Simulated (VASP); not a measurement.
BeS: single point with PBE

BeS:

```
Be S
1.0
     0.00000    4.86861    4.86861
     4.86861    0.00000    4.86861
     4.86861    4.86861    0.00000
Be S
8 8
Direct
  0.99440 0.01051 0.99408
  0.99965 0.99720 0.50767
  0.99794 0.49522 0.98415
  0.00460 0.49114 0.48599
  0.49033 0.01232 0.00050
  0.52674 0.99131 0.48803
  0.48690 0.50826 0.00855
  0.49933 0.49789 0.51285
  0.11431 0.11441 0.13550
  0.14807 0.11859 0.61599
  0.11925 0.63865 0.11593
  0.12318 0.62279 0.61782
  0.61611 0.13123 0.12109
  0.62986 0.12584 0.62578
  0.61419 0.63188 0.13681
  0.63250 0.61255 0.63443
```

| Quantity | Value |
| --- | --- |
| Program | VASP 6.6.1 |
| Task | single point |
| Functional | PBE |
| Potentials or basis | VASP PAW PBE potentials, release 64 (Be, S) |
| Cutoff | 520 eV |
| k mesh | 2 × 2 × 2 |
| Occupations | fermi-dirac, width 0.026 eV |
| Spin | no spin polarisation |

```json
{
 "Pressure": "1.0 GPa",
 "Largest force": "1.009 eV/Å",
 "Band gap on the k mesh": "2.89 eV"
}
```

Forces on the atoms (eV/Å):
```
Be  -0.293 -0.115 -0.097
Be  -0.073  0.177  0.155
Be   0.761  0.368 -0.153
Be   0.262  0.304  0.181
Be  -0.410  0.070 -0.491
Be   0.347 -0.040 -0.455
Be  -0.010  0.260  0.236
Be  -0.198 -0.383  0.065
S    0.287 -0.281  0.926
S    0.165 -0.322 -0.430
S   -0.530 -0.208 -0.649
S    0.023  0.214 -0.046
S    0.079  0.325  0.476
S    0.015 -0.003 -0.235
S   -0.560 -0.045  0.205
S    0.134 -0.322  0.312
```

Stress tensor (GPa, compression positive):
```
 1.00  0.26 -0.14
 0.26  1.01 -0.05
-0.14 -0.05  1.06
```

Levels at points of the mesh, in eV from the valence-band top:
| k point | band 28 | band 29 | band 30 | band 31 | band 32 | band 33 | band 34 | band 35 | band 36 | band 37 |
| --- | --- | --- | --- | --- | --- | --- | --- | --- | --- | --- |
| (0.00, 0.00, 0.00) | -0.97 | -0.92 | -0.11 | -0.04 | 0.00 | 2.89 | 3.10 | 3.14 | 4.76 | 4.85 |
| (0.50, 0.00, 0.00) | -1.82 | -0.73 | -0.68 | -0.60 | -0.50 | 4.46 | 4.55 | 4.67 | 4.69 | 4.71 |
| (0.00, 0.50, 0.00) | -1.85 | -0.78 | -0.67 | -0.65 | -0.46 | 4.42 | 4.58 | 4.64 | 4.68 | 4.71 |
| (0.00, 0.00, 0.50) | -1.88 | -0.71 | -0.65 | -0.53 | -0.53 | 4.48 | 4.58 | 4.64 | 4.66 | 4.76 |
| (0.50, 0.50, 0.50) | -1.89 | -0.69 | -0.69 | -0.65 | -0.53 | 4.46 | 4.47 | 4.62 | 4.66 | 4.77 |
| (0.50, 0.50, 0.00) | -1.55 | -1.24 | -1.12 | -1.10 | -1.00 | 4.36 | 4.38 | 5.66 | 5.71 | 5.76 |
| (0.00, 0.50, 0.50) | -1.54 | -1.28 | -1.18 | -1.08 | -0.97 | 4.35 | 4.38 | 5.62 | 5.67 | 5.79 |
| (0.50, 0.00, 0.50) | -1.57 | -1.25 | -1.10 | -1.08 | -1.06 | 4.34 | 4.36 | 5.67 | 5.69 | 5.73 |

Run time: 3.7 min on 1 thread of AMD EPYC 7R43 64-Core Processor (Zen 3), on a shared host, peak memory 0.34 GiB.

Caveat: the k points lie up to 0.56 Å⁻¹ apart; forces of over 1 eV/Å act on the atoms, so gaps and moduli don't describe the material at rest. PBE gaps usually lie below the measured ones, often by a third to a half.
